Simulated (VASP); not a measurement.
# SnS2 (P-3m1) in VASP: a series of runs

The runs below take SnS2 through single point, with r2SCAN, HSE06.

All numbers are computed with VASP 6.6.1; they aren't measurements. Logs are shortened: lines on timing, memory, paths and dates and some standing lists are left out, and cuts for length are marked.

## (1) The cell of the first run

Symmetry: P-3m1, No. 164, trigonal system. The conventional cell has a = 3.661 Å, b = 3.661 Å, c = 6.200 Å, α = 90.00°, β = 90.00°, γ = 120.00°. Within 3.4 Å of Sn (site symmetry -3m) lie 6 S at 2.57 Å. S (site symmetry 3m) has 3 Sn at 2.57 Å within 3.4 Å.

## (2) Single point, r2SCAN, non-collinear spin, zero start, spin-orbit coupling (uniaxial z strain +4.0%)

The input, POSCAR:

```
SnS2
1.0
    3.6607548065      0.0000000000      0.0000000000
   -1.8303774033      3.1703066595      0.0000000000
    0.0000000000      0.0000000000      6.2002520912
Sn S
1 2
Direct
    0.0000000000      0.0000000000      0.0000000000
    0.3333333333      0.6666666667      0.2368312868
    0.6666666667      0.3333333333      0.7631687132
```

The input, INCAR.step1:

```
SYSTEM = SnS2
PREC = Accurate
ENCUT = 550
ISMEAR = 0
SIGMA = 0.01
LREAL = .FALSE.
LASPH = .TRUE.
NELM = 200
MAGMOM = 0 0 0 0 0 0 0 0 0
LSORBIT = .TRUE.
GGA_COMPAT = .FALSE.
NBANDS = 39
GGA = PE
ALGO = Normal
EDIFF = 1E-5
LWAVE = .TRUE.
LCHARG = .FALSE.
```

The input, INCAR.step2:

```
SYSTEM = SnS2
PREC = Accurate
ENCUT = 550
EDIFF = 1E-6
ISMEAR = 0
SIGMA = 0.01
LREAL = .FALSE.
LASPH = .TRUE.
NELM = 200
ALGO = Normal
ISIF = 2
LWAVE = .FALSE.
LCHARG = .TRUE.
MAGMOM = 0 0 0 0 0 0 0 0 0
LORBIT = 11
LSORBIT = .TRUE.
GGA_COMPAT = .FALSE.
LORBMOM = .TRUE.
METAGGA = R2SCAN
LMIXTAU = .TRUE.
LVHAR = .TRUE.
NBANDS = 39
ISTART = 1
```

The input, KPOINTS:

```
Automatic mesh
0
G
  12 12 4
  0 0 0
```

Potentials or basis: VASP PAW PBE potentials, release 64 (Sn_d, S).

Command:

```sh
cat potpaw_PBE.64/Sn_d/POTCAR potpaw_PBE.64/S/POTCAR > POTCAR
cp INCAR.step1 INCAR
mpirun -np 1 vasp_ncl > vasp.out
cp INCAR.step2 INCAR
mpirun -np 1 vasp_ncl > vasp.out
```

OUTCAR:

```text
SYSTEM = SnS2
   PREC = Accurate
   ENCUT = 550
   EDIFF = 1E-6
   ISMEAR = 0
   LREAL = .FALSE.
   LASPH = .TRUE.
   NELM = 200
   ISIF = 2
   LORBIT = 11
   LSORBIT = .TRUE.
   METAGGA = R2SCAN
   ISTART = 1

 ion  position               nearest neighbor table
   1  0.000  0.000  0.000-   2 2.57   3 2.57   3 2.57   2 2.57   3 2.57   2 2.57
   2  0.333  0.667  0.237-   1 2.57   1 2.57   1 2.57
   3  0.667  0.333  0.763-   1 2.57   1 2.57   1 2.57

  LATTYP: Found a hexagonal cell.
 ALAT       =     3.6607548065
 C/A-ratio  =     1.6937086527

  Lattice vectors:

 A1 = (   3.6607548065,   0.0000000000,   0.0000000000)
 A2 = (  -1.8303774033,   3.1703066595,   0.0000000000)
 A3 = (   0.0000000000,   0.0000000000,   6.2002520912)

Analysis of symmetry for initial positions (statically):
=====================================================================
 Subroutine PRICEL returns:
 Original cell was already a primitive cell.

 Routine SETGRP: Setting up the symmetry group for a
 hexagonal supercell.

 Subroutine GETGRP returns: Found 12 space group operations
 (whereof 12 operations were pure point group operations)
 out of a pool of 24 trial point group operations.

The static configuration has the point symmetry D_3d.

Analysis of symmetry for dynamics (positions and initial velocities):
=====================================================================
 Subroutine PRICEL returns:
 Original cell was already a primitive cell.

 Routine SETGRP: Setting up the symmetry group for a
 hexagonal supercell.

 Subroutine GETGRP returns: Found 12 space group operations
 (whereof 12 operations were pure point group operations)
 out of a pool of 24 trial point group operations.

The dynamic configuration has the point symmetry D_3d.

Analysis of structural, dynamic, and magnetic symmetry:
=====================================================================
 Subroutine PRICEL returns:
 Original cell was already a primitive cell.

 Routine SETGRP: Setting up the symmetry group for a
 hexagonal supercell.

 Subroutine GETGRP returns: Found 12 space group operations
 (whereof 12 operations were pure point group operations)
 out of a pool of 24 trial point group operations.

The overall configuration has the point symmetry D_3d.

 Subroutine INISYM returns: Found 12 space group operations
 (whereof 12 operations are pure point group operations),
 and found     1 'primitive' translations

----------------------------------------------------------------------------------------

                                     Primitive cell

[... 1161 lines left out ...]
      1.83038      1.05677      4.73184         0.000000      0.000000      0.038266
 -----------------------------------------------------------------------------------
    total drift:                                0.000000      0.000000     -0.000000

  FREE ENERGIE OF THE ION-ELECTRON SYSTEM (eV)
  ---------------------------------------------------
  free  energy   TOTEN  =       -42.2741634851 eV

  energy  without entropy=      -42.2741634851  energy(sigma->0) =      -42.27416349

 orbital moment (x)

 # of ion     p       d       tot
 ----------------------------------------
  1         0.000  -0.000  -0.000
  2        -0.000   0.000  -0.000
  3        -0.000   0.000  -0.000
 ----------------------------------------
           -0.000  -0.000  -0.000

 orbital moment (y)

 # of ion     p       d       tot
 ----------------------------------------
  1         0.000   0.000   0.000
  2         0.000   0.000   0.000
  3         0.000   0.000   0.000
 ----------------------------------------
            0.000   0.000   0.000

 orbital moment (z)

 # of ion     p       d       tot
 ----------------------------------------
  1         0.000   0.000   0.000
  2         0.000   0.000   0.000
  3         0.000   0.000   0.000
 ----------------------------------------
            0.000   0.000   0.000

 Spin-Orbit-Coupling matrix elements

 Ion:    1  E_soc:     -0.0806784
 l=   1
     0.0000000    -0.0076282    -0.0076822
    -0.0076282     0.0000000    -0.0076282
    -0.0076822    -0.0076282     0.0000000
 l=   2
     0.0000000    -0.0011551     0.0000000    -0.0011551    -0.0046652
    -0.0011551     0.0000000    -0.0034854    -0.0011442    -0.0011551
     0.0000000    -0.0034854     0.0000000    -0.0034854     0.0000000
    -0.0011551    -0.0011442    -0.0034854     0.0000000    -0.0011551
    -0.0046652    -0.0011551     0.0000000    -0.0011551     0.0000000
 l=   3
     0.0000000     0.0000000     0.0000000     0.0000000     0.0000000     0.0000000     0.0000000
     0.0000000     0.0000000     0.0000000     0.0000000     0.0000000     0.0000000     0.0000000
     0.0000000     0.0000000     0.0000000     0.0000000     0.0000000     0.0000000     0.0000000
     0.0000000     0.0000000     0.0000000     0.0000000     0.0000000     0.0000000     0.0000000
[... 29 lines left out ...]
 l=   2
     0.0000000     0.0000000     0.0000000     0.0000000     0.0000000
     0.0000000     0.0000000     0.0000000     0.0000000     0.0000000
     0.0000000     0.0000000     0.0000000     0.0000000     0.0000000
     0.0000000     0.0000000     0.0000000     0.0000000     0.0000000
     0.0000000     0.0000000     0.0000000     0.0000000     0.0000000
 l=   3
     0.0000000     0.0000000     0.0000000     0.0000000     0.0000000     0.0000000     0.0000000
     0.0000000     0.0000000     0.0000000     0.0000000     0.0000000     0.0000000     0.0000000
     0.0000000     0.0000000     0.0000000     0.0000000     0.0000000     0.0000000     0.0000000
     0.0000000     0.0000000     0.0000000     0.0000000     0.0000000     0.0000000     0.0000000
     0.0000000     0.0000000     0.0000000     0.0000000     0.0000000     0.0000000     0.0000000
     0.0000000     0.0000000     0.0000000     0.0000000     0.0000000     0.0000000     0.0000000
     0.0000000     0.0000000     0.0000000     0.0000000     0.0000000     0.0000000     0.0000000

 total charge

# of ion       s       p       d       tot
------------------------------------------
    1        0.977   1.071  10.153  12.202
    2        1.352   2.365   0.000   3.717
    3        1.352   2.365   0.000   3.717
--------------------------------------------------
tot          3.681   5.801  10.153  19.635

 magnetization (x)

# of ion       s       p       d       tot
------------------------------------------
    1        0.000   0.000   0.000   0.000
    2        0.000   0.000   0.000   0.000
    3        0.000   0.000   0.000   0.000
--------------------------------------------------
tot          0.000   0.000   0.000   0.000

 magnetization (y)

# of ion       s       p       d       tot
------------------------------------------
    1        0.000   0.000   0.000   0.000
    2        0.000   0.000   0.000   0.000
    3        0.000   0.000   0.000   0.000
--------------------------------------------------
tot          0.000   0.000   0.000   0.000

 magnetization (z)

# of ion       s       p       d       tot
------------------------------------------
    1        0.000   0.000  -0.000  -0.000
    2        0.000   0.000   0.000   0.000
    3        0.000   0.000   0.000   0.000
--------------------------------------------------
tot          0.000   0.000  -0.000  -0.000
```

OSZICAR.step1:

```text
N       E                     dE             d eps       ncg     rms          rms(c)
DAV:   1     0.272310978264E+03    0.27231E+03   -0.11939E+04  5834   0.165E+03
DAV:   2     0.315615601328E+02   -0.24075E+03   -0.22714E+03  5478   0.495E+02
DAV:   3    -0.111708402525E+02   -0.42732E+02   -0.41454E+02  6286   0.164E+02
DAV:   4    -0.136675280187E+02   -0.24967E+01   -0.24797E+01  6666   0.435E+01
DAV:   5    -0.137451846623E+02   -0.77657E-01   -0.77628E-01  7519   0.774E+00    0.862E+00
DAV:   6    -0.132615816078E+02    0.48360E+00   -0.65150E-01  7920   0.109E+01    0.608E+00
DAV:   7    -0.132384259846E+02    0.23156E-01   -0.30619E-01  6879   0.357E+00    0.215E+00
DAV:   8    -0.132374054990E+02    0.10205E-02   -0.25573E-02  7818   0.171E+00    0.980E-01
DAV:   9    -0.132377615138E+02   -0.35601E-03   -0.26643E-03  6997   0.371E-01    0.291E-01
DAV:  10    -0.132378126253E+02   -0.51112E-04   -0.50334E-04  7821   0.235E-01    0.113E-01
DAV:  11    -0.132378342115E+02   -0.21586E-04   -0.19598E-04  6382   0.881E-02    0.379E-02
DAV:  12    -0.132378574332E+02   -0.23222E-04   -0.26373E-05  5663   0.409E-02    0.262E-02
DAV:  13    -0.132378575108E+02   -0.77589E-07   -0.13240E-06  4094   0.151E-02
   1 F= -.13237858E+02 E0= -.13237858E+02  d E =-.472887E-46  mag=    -0.0000     0.0000     0.0000
```

Run time: 26 min. Hardware: 1 thread of Intel Xeon Platinum 8488C (Sapphire Rapids), shared host; peak memory 0.58 GiB.

Results:

| Item | Value |
| --- | --- |
| Free energy | -42.2742 eV |
| Pressure | 0.3 GPa |
| Largest force | 0.038 eV/Å |
| Net moment | 0.00 μB per cell |
| Valence electrons inside the program's atomic spheres | Sn 12.20; S 3.72 |

Forces in eV/Å, atoms in the order of the input:
```
Sn   0.000  0.000  0.000
S    0.000  0.000 -0.038
S    0.000  0.000  0.038
```

Moments on the atoms (μB; x, y, z):
```
Sn  0.00 0.00 0.00
S   0.00 0.00 0.00
S   0.00 0.00 0.00
```

Caveat: the cell differs from its parent crystal (uniaxial z strain +4.0%); the PAW data sets were made with another functional, which shifts forces and pressure a little.

(Part 1 of 2 ends here.)
